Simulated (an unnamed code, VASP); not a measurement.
**CsCl: VASP beside the unnamed code**

Contents of INCAR:

```
SYSTEM = CsCl
PREC = Accurate
ENCUT = 500
EDIFF = 1E-6
ISMEAR = 0
SIGMA = 0.02
LREAL = .FALSE.
LASPH = .TRUE.
NELM = 120
ALGO = Normal
ISIF = 2
LWAVE = .FALSE.
LCHARG = .FALSE.
GGA = PE
NBANDS = 15
GGA_COMPAT = .FALSE.
```

Contents of KPOINTS:

```
regular mesh
0
G
  6 6 6
  0 0 0
```

File POSCAR:

```
CsCl
1.0
    0.0000000000      3.4574553000      3.4574553000
    3.4574553000      0.0000000000      3.4574553000
    3.4574553000      3.4574553000      0.0000000000
Cs Cl
1 1
Direct
    0.0000000000      0.0000000000      0.0000000000
    0.5000000000      0.5000000000      0.5000000000
```

Input for the unnamed code:

```yaml
crystal:
  lattice:
    - [0.0, 3.4574553, 3.4574553]
    - [3.4574553, 0.0, 3.4574553]
    - [3.4574553, 3.4574553, 0.0]
  atoms:
    - { symbol: Cs, position: [0.0, 0.0, 0.0] }
    - { symbol: Cl, position: [0.5, 0.5, 0.5] }
basis:
  ecutwfc: 420
kpoints:
  mp_grid: { grid: [6, 6, 6] }
hamiltonian:
  xc: pbe
scf:
  occupations: { method: gaussian, width: 0.02 }
output:
  forces: true
  stress: true
  eigenvalues: true
```

Alike in both runs: task single point; functional PBE; k mesh 6 × 6 × 6; occupations gaussian, width 0.02 eV; no spin polarisation.

|  | VASP | unnamed code |
| --- | --- | --- |
| version | VASP 6.6.1 | unnamed code |
| potentials or method | VASP PAW PBE potentials, release 64 (Cs_sv, Cl), cutoff 500 eV | scalar-relativistic, plane waves, PAW |
| valence electrons in the cell | 16 | 16 |

```csv
,VASP,unnamed code,unnamed code less VASP
gap on the k mesh at the Fermi level (eV),5.02,5.02,+0.006
least direct gap on the mesh (eV),5.06,5.07,+0.014
pressure (GPa),1.0,1.0,-0.01
```

Spin-orbit coupling is off throughout.

Time and hardware:

|  | VASP | unnamed code |
| --- | --- | --- |
| wall time | not given | 0.73 s |
| run on | 1 core | 1 thread |
| processor | Intel Xeon 8259CL | not recorded |
| launch command | `mpirun -np 1 vasp_std > vasp.out` | `dft run input.yaml --threads 1 --pin off --max-ram 1331MiB --backend cpu --events-out ev --progress --plain --runs-dir out` |

Each run was timed once on a host shared with other jobs, which can slow it. A run may also have computed things that aren't shown. The unnamed code was a development build. These times show the scale of the cost.
